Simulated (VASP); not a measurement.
# BP in VASP: notebook

BP is run at these levels: LDA; tasks: single point.

Program: VASP 6.6.1. These are calculated values, not measurements. Logs are shortened: lines on timing, memory, paths and dates and some standing lists are left out, and cuts for length are marked.

## Step 1: The cell of the first run

The cell holds a slab with vacuum, 2 atoms: a = 2.941 Å, b = 2.941 Å, c = 28.000 Å, α = 90.00°, β = 90.00°, γ = 120.00°.

## Step 2: Single point, LDA

The input, INCAR:

```
PREC     = Accurate       # precision mode
ENCUT    = 420            # plane-wave cutoff, eV
EDIFF    = 1E-6           # SCF threshold, eV
ISMEAR   = 0              # smearing method
SIGMA    = 0.02           # smearing width, eV
LREAL    = F              # projectors in reciprocal space
LASPH    = T              # aspherical terms in the spheres
NELM     = 120            # most SCF steps
ALGO     = Normal         # electronic algorithm
ISIF     = 2              # what is computed and relaxed
LWAVE    = F              # write WAVECAR
LCHARG   = F              # write CHGCAR
LDIPOL   = T            
IDIPOL   = 3            
DIPOL    = 0.5 0.5 0.500
GGA      = CA             # functional
NBANDS   = 11             # bands
GGA_COMPAT= F            
NELMDL   = -8
```

The input, KPOINTS:

```
Automatic mesh
0
Gamma
  12 12 1
```

The input, POSCAR:

```
BP
1.0
    2.9410000000      0.0000000000      0.0000000000
   -1.4705000000      2.5469807125      0.0000000000
    0.0000000000      0.0000000000     28.0000000000
B P
1 1
Direct
    0.3333333333      0.6666666667      0.5000000000
    0.6666666667      0.3333333333      0.5000000000
```

Potentials or basis: VASP PAW LDA potentials, release 64 (B, P).

Started as:

```
> cat potpaw_LDA.64/B/POTCAR potpaw_LDA.64/P/POTCAR > POTCAR
> mpirun -np 1 vasp_std > vasp.out
```

OUTCAR:

```text
PREC = Accurate
   ENCUT = 420
   EDIFF = 1E-6
   ISMEAR = 0
   LREAL = F
   LASPH = T
   NELM = 120
   ISIF = 2
   GGA = CA
   NELMDL = -8

 ion  position               nearest neighbor table
   1  0.333  0.667  0.500-   2 1.70   2 1.70   2 1.70
   2  0.667  0.333  0.500-   1 1.70   1 1.70   1 1.70

  LATTYP: Found a hexagonal cell.
 ALAT       =     2.9410000000
 C/A-ratio  =     9.5205712343

  Lattice vectors:

 A1 = (   2.9410000000,   0.0000000000,   0.0000000000)
 A2 = (  -1.4705000000,   2.5469807125,   0.0000000000)
 A3 = (   0.0000000000,   0.0000000000,  28.0000000000)

Analysis of symmetry for initial positions (statically):
=====================================================================
 Subroutine PRICEL returns:
 Original cell was already a primitive cell.

 Routine SETGRP: Setting up the symmetry group for a
 hexagonal supercell.

 Subroutine GETGRP returns: Found 12 space group operations
 (whereof 12 operations were pure point group operations)
 out of a pool of 24 trial point group operations.

The static configuration has the point symmetry D_3h.

Analysis of symmetry for dynamics (positions and initial velocities):
=====================================================================
 Subroutine PRICEL returns:
 Original cell was already a primitive cell.

 Routine SETGRP: Setting up the symmetry group for a
 hexagonal supercell.

 Subroutine GETGRP returns: Found 12 space group operations
 (whereof 12 operations were pure point group operations)
 out of a pool of 24 trial point group operations.

The dynamic configuration has the point symmetry D_3h.

 Subroutine INISYM returns: Found 12 space group operations
 (whereof 12 operations are pure point group operations),
 and found     1 'primitive' translations

----------------------------------------------------------------------------------------

                                     Primitive cell

  volume of cell :     209.7388

  direct lattice vectors                    reciprocal lattice vectors
     2.941000000  0.000000000  0.000000000     0.340020401  0.196310870  0.000000000
    -1.470500000  2.546980712  0.000000000     0.000000000  0.392621740  0.000000000
     0.000000000  0.000000000 28.000000000     0.000000000  0.000000000  0.035714286

  length of vectors
     2.941000000  2.941000000 28.000000000     0.392621740  0.392621740  0.035714286

  position of ions in fractional coordinates (direct lattice)
     0.333333333  0.666666667  0.500000000
     0.666666667  0.333333333  0.500000000

  ion indices of the primitive-cell ions
   primitive index   ion index
                 1           1
                 2           2

----------------------------------------------------------------------------------------

 KPOINTS: Automatic mesh

Automatic generation of k-mesh.
 Grid dimensions read from file:
 generate k-points for:   12   12    1

 Generating k-lattice:

  Cartesian coordinates                     Fractional coordinates (reciprocal lattice)
     0.028335033  0.016359239  0.000000000     0.083333333  0.000000000  0.000000000
     0.000000000  0.032718478  0.000000000     0.000000000  0.083333333  0.000000000
     0.000000000  0.000000000  0.035714286     0.000000000  0.000000000  1.000000000

  Length of vectors
     0.032718478  0.032718478  0.035714286

  Shift w.r.t. Gamma in fractional coordinates (k-lattice)
     0.000000000  0.000000000  0.000000000

 Subroutine IBZKPT returns following result:
 ===========================================

 Found     19 irreducible k-points:

 Following reciprocal coordinates:
            Coordinates               Weight
  0.000000  0.000000  0.000000      1.000000
  0.083333  0.000000  0.000000      6.000000
  0.166667  0.000000  0.000000      6.000000
  0.250000 -0.000000  0.000000      6.000000
  0.333333 -0.000000  0.000000      6.000000
  0.416667 -0.000000  0.000000      6.000000
[... 11 lines left out ...]
  0.333333  0.250000  0.000000     12.000000
  0.333333  0.333333  0.000000      2.000000
   k-points           NKPTS =     19   k-points in BZ     NKDIM =     19   number of bands    NBANDS=     11
   number of dos      NEDOS =    301   number of ions     NIONS =      2
   total plane-waves  NPLWV =  76800
   dimension x,y,z NGX =    20 NGY =   20 NGZ =  192
   dimension x,y,z NGXF=    40 NGYF=   40 NGZF=  384
   ions per type =               1   1
   NGX,Y,Z   is equivalent  to a cutoff of  11.31, 11.31, 11.40 a.u.
   NGXF,Y,Z  is equivalent  to a cutoff of  22.61, 22.61, 22.80 a.u.
 SYSTEM =  unknown system
   PREC   = accura    normal or accurate (medium, high low for compatibility)
   ISTART =      0    job   : 0-new  1-cont  2-samecut
   ICHARG =      2    charge: 1-file 2-atom 10-const
   ISPIN  =      1    spin polarized calculation?
   LNONCOLLINEAR =      F non collinear calculations
   LSORBIT =      F    spin-orbit coupling
   LASPH  =      T    aspherical Exc in radial PAW
   ENCUT  =  420.0 eV  30.87 Ry    5.56 a.u.   4.91  4.91 46.79*2*pi/ulx,y,z
   NELM   =    120;   NELMIN=  2; NELMDL= -8     # of ELM steps
   EDIFF  = 0.1E-05   stopping-criterion for ELM
   LREAL  =      F    real-space projection
[... 7 lines left out ...]
   TEBEG  =    0.0;   TEEND  =   0.0 temperature during run
   PSTRESS=    0.0 pullay stress
   NELECT =       8.0000    total number of electrons
   NUPDOWN=      -1.0000    fix difference up-down
   EMIN   =  10.00;   EMAX   =-10.00  energy-range for DOS
   EFERMI =   0.00;   METHOD = LEGACY
   ISMEAR =     0;   SIGMA  =   0.02  broadening in eV -4-tet -1-fermi 0-gaus
   EFERMI_NEDOS =   21; number of points for ismear=-14 and -15
   IALGO  =     38    algorithm
   IMIX   =      4    mixing-type and parameters
     AMIX     =   0.40;   BMIX     =  1.00
     AMIX_MAG =   1.60;   BMIX_MAG =  1.00
  volume/ion in A,a.u.               =     104.87       707.69
  Fermi-wavevector in a.u.,A,eV,Ry     =   0.551077  1.041384  4.131890  0.303685
  Thomas-Fermi vector in A             =   1.582923
   LORBIT       =      0    0 simple, 1 ext, 2 COOP (PROOUT), +10 PAW based schemes
   GGA     = CA    functional components
   LHFCALC =     F    Hartree Fock is set to
   AEXX    =    0.0000 exact exchange contribution
   IVDW    =     0    specifies the selected vdW correction
   LEPSILON=     F    determine dielectric tensor
   LRPA    =     F    only Hartree local field effects (RPA)
 non-spin polarized calculation
 Gauss-broadening in eV      SIGMA  =   0.02
  energy-cutoff  :      420.00
  volume of cell :      209.74
 maximum number of plane-waves:      4161
 NGX is ok and might be reduce to    20
   NGX =  9   NGY =  9   NGZ = 93

 number of electron       7.9999999 magnetization

 dipolmoment           0.000000      0.000000      0.000000 electrons x Angstroem

 Free energy of the ion-electron system (eV)
  ---------------------------------------------------
  ext. energy  EPLUGINS =         0.00000000
  ---------------------------------------------------
  free energy    TOTEN  =       -12.62375907 eV

  energy without entropy =      -12.62375907  energy(sigma->0) =      -12.62375907

 E-fermi :  -3.3380     XC(G=0):  -1.6494

 val. band max:       -3.4896882372   @ k =   0.3333   0.3333   0.0000
 cond. band min:      -3.0169477123   @ k =   0.3333   0.3333   0.0000
 fundamental gap:      0.4727405250
 Fermi energy:        -3.3380211697

 k-point     1 :       0.0000    0.0000    0.0000
  band No.  band energies     occupation
      1     -18.6259      2.00000
      2      -8.9756      2.00000
      3      -5.0310      2.00000
      4      -5.0310      2.00000
      5      -0.4070      0.00000
      6       1.0330      0.00000
      7       1.3149      0.00000
      8       1.7071      0.00000
      9       1.8772      0.00000
     10       1.9248      0.00000
     11       1.9248      0.00000

 k-point     2 :       0.0833    0.0000    0.0000
  band No.  band energies     occupation
      1     -18.4985      2.00000
      2      -8.8347      2.00000
      3      -5.5806      2.00000
      4      -5.2901      2.00000
      5      -0.2619      0.00000
      6       1.1910      0.00000
      7       1.4736      0.00000
      8       1.7336      0.00000
      9       1.8669      0.00000
     10       2.0553      0.00000
     11       2.4542      0.00000

 k-point     3 :       0.1667    0.0000    0.0000
  band No.  band energies     occupation
      1     -18.1187      2.00000
      2      -8.4142      2.00000
      3      -6.9455      2.00000
      4      -5.8780      2.00000
      5       0.1614      0.00000
      6       1.3676      0.00000
      7       1.6625      0.00000
      8       1.9613      0.00000
      9       2.3454      0.00000
     10       2.5309      0.00000
     11       3.3638      0.00000

 k-point     4 :       0.2500   -0.0000    0.0000
  band No.  band energies     occupation
      1     -17.4952      2.00000
      2      -8.6598      2.00000
      3      -7.7233      2.00000
      4      -6.5096      2.00000
      5       0.6246      0.00000
      6       1.2348      0.00000
      7       2.2677      0.00000
      8       2.6011      0.00000
      9       2.7643      0.00000
     10       3.1606      0.00000
     11       3.3269      0.00000
[... 169 lines left out ...]
 k-point    17 :       0.2500    0.2500    0.0000
  band No.  band energies     occupation
      1     -15.4054      2.00000
      2     -11.0488      2.00000
      3      -9.7986      2.00000
      4      -5.3758      2.00000
      5      -1.1110      0.00000
      6       3.2204      0.00000
      7       3.5647      0.00000
      8       4.0492      0.00000
      9       5.5035      0.00000
     10       5.6461      0.00000
     11       6.0761      0.00000

 k-point    18 :       0.3333    0.2500    0.0000
  band No.  band energies     occupation
      1     -14.5464      2.00000
      2     -11.9496      2.00000
      3     -10.3484      2.00000
      4      -4.3088      2.00000
      5      -2.2990      0.00000
      6       2.9483      0.00000
      7       3.8814      0.00000
      8       5.0186      0.00000
      9       6.5780      0.00000
     10       7.0208      0.00000
     11       7.2758      0.00000

 k-point    19 :       0.3333    0.3333    0.0000
  band No.  band energies     occupation
      1     -14.1493      2.00000
      2     -11.8718      2.00000
      3     -11.1053      2.00000
      4      -3.4897      2.00000
      5      -3.0169      0.00000
      6       2.4479      0.00000
      7       4.5782      0.00000
      8       5.6095      0.00000
      9       7.1901      0.00000
     10       8.2610      0.00000
     11       8.7166      0.00000

------------------------ aborting loop because EDIFF is reached ----------------------------------------

 vacuum level on the upper side and lower side of the slab       (xc-potential included)        -0.010        -0.010

  FORCE on cell =-STRESS in cart. coord.  units (eV):
  Direction    XX          YY          ZZ          XY          YZ          ZX
  --------------------------------------------------------------------------------------
  -------------------------------------------------------------------------------------
  Total        9.9708505      9.9708505     -0.0050806      0.0000000      0.0000000     -0.0000000
  in kB       76.1665135     76.1665135     -0.0388105      0.0000000      0.0000000     -0.0000000
  external PRESSURE =      50.7647389 kB  Pullay stress =       0.0000000 kB

 VOLUME and BASIS-vectors are now :
 -----------------------------------------------------------------------------
  energy-cutoff  :      420.00
  volume of cell :      209.74
      direct lattice vectors                 reciprocal lattice vectors
     2.941000000  0.000000000  0.000000000     0.340020401  0.196310870  0.000000000
    -1.470500000  2.546980712  0.000000000     0.000000000  0.392621740  0.000000000
     0.000000000  0.000000000 28.000000000     0.000000000  0.000000000  0.035714286

 POSITION                                       TOTAL-FORCE (eV/Angst)
 -----------------------------------------------------------------------------------
     -0.00000      1.69799     14.00000         0.000000     -0.000000      0.000000
      1.47050      0.84899     14.00000        -0.000000      0.000000      0.000000
 -----------------------------------------------------------------------------------
    total drift:                                0.000000     -0.000000      0.000000

  FREE ENERGIE OF THE ION-ELECTRON SYSTEM (eV)
  ---------------------------------------------------
  free  energy   TOTEN  =       -12.6237590694 eV

  energy  without entropy=      -12.6237590694  energy(sigma->0) =      -12.62375907

 vacuum level on the upper side and lower side of the slab         1.287         1.287
```

Wall time 84 s (1 thread of Intel Xeon 8259CL, shared host); peak memory 0.22 GiB.

Results:

```
Free energy            : -12.6238 eV
Band gap on the k mesh : 0.47 eV
```

Levels at points of the mesh, in eV from the valence-band top:
```
           k point  band 1  band 2  band 3  band 4  band 5  band 6  band 7  band 8  band 9
(0.00, 0.00, 0.00)  -15.14   -5.49   -1.54   -1.54    3.08    4.52    4.80    5.20    5.37
(0.50, 0.00, 0.00)  -11.54   -9.33   -3.98   -1.51    1.08    3.65    8.00    9.04    9.97
```

Caveat: semilocal functionals underestimate gaps, and a narrow one can read as zero.

## Step 3: Single point, LDA

This run uses another cell than the first one.

The input, INCAR:

```
PREC = Accurate
ENCUT = 420
EDIFF = 1E-6
ISMEAR = 0
SIGMA = 0.02
LREAL = False
LASPH = True
NELM = 120
ALGO = Normal
ISIF = 2
LWAVE = False
LCHARG = False
LDIPOL = True
IDIPOL = 3
DIPOL = 0.5 0.5 0.500
GGA = CA
NBANDS = 11
GGA_COMPAT = False
NELMDL = -8
```

KPOINTS is that of step 2.

The input, POSCAR:

```
BP
1.0
    3.0020000000      0.0000000000      0.0000000000
   -1.5010000000      2.5998082621      0.0000000000
    0.0000000000      0.0000000000     28.0000000000
B P
1 1
Direct
    0.3333333333      0.6666666667      0.5000000000
    0.6666666667      0.3333333333      0.5000000000
```

Potentials or basis: VASP PAW LDA potentials, release 64 (B, P).

Started as:

```
> cat potpaw_LDA.64/B/POTCAR potpaw_LDA.64/P/POTCAR > POTCAR
> mpirun -np 1 vasp_std > vasp.out
```

Run time: 98 s. Hardware: 1 thread of Intel Xeon 8259CL, shared host; peak memory 0.22 GiB.

The run converged. Its results:

* Free energy: -12.9713 eV
* Band gap on the k mesh: 0.58 eV

Levels at points of the mesh, in eV from the valence-band top:
```csv
k point,band 1,band 2,band 3,band 4,band 5,band 6,band 7,band 8
"(0.00, 0.00, 0.00)",-14.76,-5.15,-1.58,-1.58,3.26,4.67,4.95,5.21
"(0.50, 0.00, 0.00)",-11.37,-9.07,-3.90,-1.39,1.18,3.45,7.96,8.99
```

Caveat: semilocal functionals underestimate gaps, and a narrow one can read as zero.
